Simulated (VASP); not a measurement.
Input of a VASP 6.6.1 run:

INCAR

```
PREC     = Accurate       # precision mode
ENCUT    = 520            # plane-wave cutoff, eV
EDIFF    = 1E-6           # SCF threshold, eV
ISMEAR   = 0              # smearing method
SIGMA    = 0.05           # smearing width, eV
LREAL    = Auto         
LASPH    = T              # aspherical terms in the spheres
NELM     = 60             # most SCF steps
ALGO     = Normal         # electronic algorithm
ISIF     = 2              # what is computed and relaxed
LWAVE    = F              # write WAVECAR
LCHARG   = F              # write CHGCAR
GGA      = PE             # functional
NBANDS   = 76             # bands
```

Contents of KPOINTS:

```
Automatic mesh
0
Gamma
  1 1 18
```

The input POSCAR:

```
C
1.0
   14.0000000000      0.0000000000      0.0000000000
    0.0000000000     14.2000000000      0.0000000000
    0.0000000000      0.0000000000      4.2701803237
C
28
Direct
    0.6997093416      0.5000000000      0.6661830316
    0.6245176054      0.6539466345      0.6661830391
    0.6799319021      0.5854330985      0.1661822922
    0.4555591473      0.6919726793      0.6661821168
    0.5444408527      0.6919726793      0.1661821168
    0.3200680979      0.5854330985      0.6661822922
    0.3754823946      0.6539466345      0.1661830391
    0.3200680979      0.4145669015      0.6661822922
    0.3002906584      0.5000000000      0.1661830316
    0.4555591473      0.3080273207      0.6661821168
    0.3754823946      0.3460533655      0.1661830391
    0.6245176054      0.3460533655      0.6661830391
    0.5444408527      0.3080273207      0.1661821168
    0.6799319021      0.4145669015      0.1661822922
    0.6799319021      0.5854330985      0.8338177078
    0.6997093416      0.5000000000      0.3338169684
    0.5444408527      0.6919726793      0.8338178832
    0.6245176054      0.6539466345      0.3338169609
    0.3754823946      0.6539466345      0.8338169609
    0.4555591473      0.6919726793      0.3338178832
    0.3002906584      0.5000000000      0.8338169684
    0.3200680979      0.5854330985      0.3338177078
    0.3754823946      0.3460533655      0.8338169609
    0.3200680979      0.4145669015      0.3338177078
    0.5444408527      0.3080273207      0.8338178832
    0.4555591473      0.3080273207      0.3338178832
    0.6799319021      0.4145669015      0.8338177078
    0.6245176054      0.3460533655      0.3338169609
```

Potentials or basis: VASP PAW PBE potentials, release 64 (C).

Command:

```sh
$ cat potpaw_PBE.64/C/POTCAR > POTCAR
$ mpirun -np 1 vasp_std > vasp.out
```

Predict the largest force.

0.020 eV/Å.

Forces on the atoms (eV/Å):
```
C    0.016  0.000  0.007
C    0.011  0.011  0.008
C    0.013  0.015  0.003
C    0.000  0.011  0.004
C    0.000  0.011  0.004
C   -0.013  0.015  0.003
C   -0.011  0.011  0.008
C   -0.013 -0.015  0.003
C   -0.016  0.000  0.007
C    0.000 -0.011  0.004
C   -0.011 -0.011  0.008
C    0.011 -0.011  0.008
C    0.000 -0.011  0.004
C    0.013 -0.015  0.003
C    0.013  0.015 -0.003
C    0.016  0.000 -0.007
C    0.000  0.011 -0.004
C    0.011  0.011 -0.008
C   -0.011  0.011 -0.008
C    0.000  0.011 -0.004
C   -0.016  0.000 -0.007
C   -0.013  0.015 -0.003
C   -0.011 -0.011 -0.008
C   -0.013 -0.015 -0.003
C    0.000 -0.011 -0.004
C    0.000 -0.011 -0.004
C    0.013 -0.015 -0.003
C    0.011 -0.011 -0.008
```

Timing: the PBE single point behind this (28 atoms in its input) took 17 min of wall time on one MPI rank of Intel Xeon Platinum 8259CL (Skylake/Cascade Lake). The host was shared with other jobs.
